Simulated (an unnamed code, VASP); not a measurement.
**Two plane-wave programs on MoS2**

```
Mo S
1.0
     3.05652    0.00000    0.00000
    -1.52826    2.75731    0.00000
     0.00000    0.00000   30.57252
Mo S
1 2
Direct
  0.33470 0.66939 0.29438
  0.66599 0.33197 0.34583
  0.66599 0.33197 0.24293
```

Change from the starting cell: uniaxial_x strain -4.0%.

Alike in both runs: task single point; functional HSE06; k mesh 6 × 6 × 1; no spin polarisation.

|  | VASP | unnamed code |
| --- | --- | --- |
| version | VASP 6.6.1 | unnamed code |
| potentials or method | VASP PAW PBE potentials, release 64 (Mo_sv, S) | plane waves, PAW |
| plane-wave cutoff (eV) | 520 | 420 |
| occupations | gaussian, width 0.01 eV | fixed |
| valence electrons in the cell | 26 | 26 |

|  | VASP | unnamed code | unnamed code less VASP |
| --- | --- | --- | --- |
| gap on the k mesh at the Fermi level (eV) | 2.40 | 2.40 | -0.002 |
| rms of the force components (eV/Å) | 0.169 | 0.155 | -0.0136 |

Atom by atom the forces differ by 0.014 eV/Å (rms over components). The unnamed code's warnings: stress exchange threshold loose, stress scf threshold loose.

Time and hardware:

|  | VASP | unnamed code |
| --- | --- | --- |
| wall time | not given | 17 s |
| run on | 1 core | 2 threads |
| processor | virtual AMD Turin | AMD EPYC 7R13 (Zen 3) |
| GPUs | none | 1 NVIDIA H100 GPU |
| launch command | `mpirun -np 1 vasp_std > vasp.out` | not recorded |

Each run was timed once on a shared host, so it is rough. A run may also have computed things that aren't shown. The unnamed code was a development build. These times show the scale of the cost.
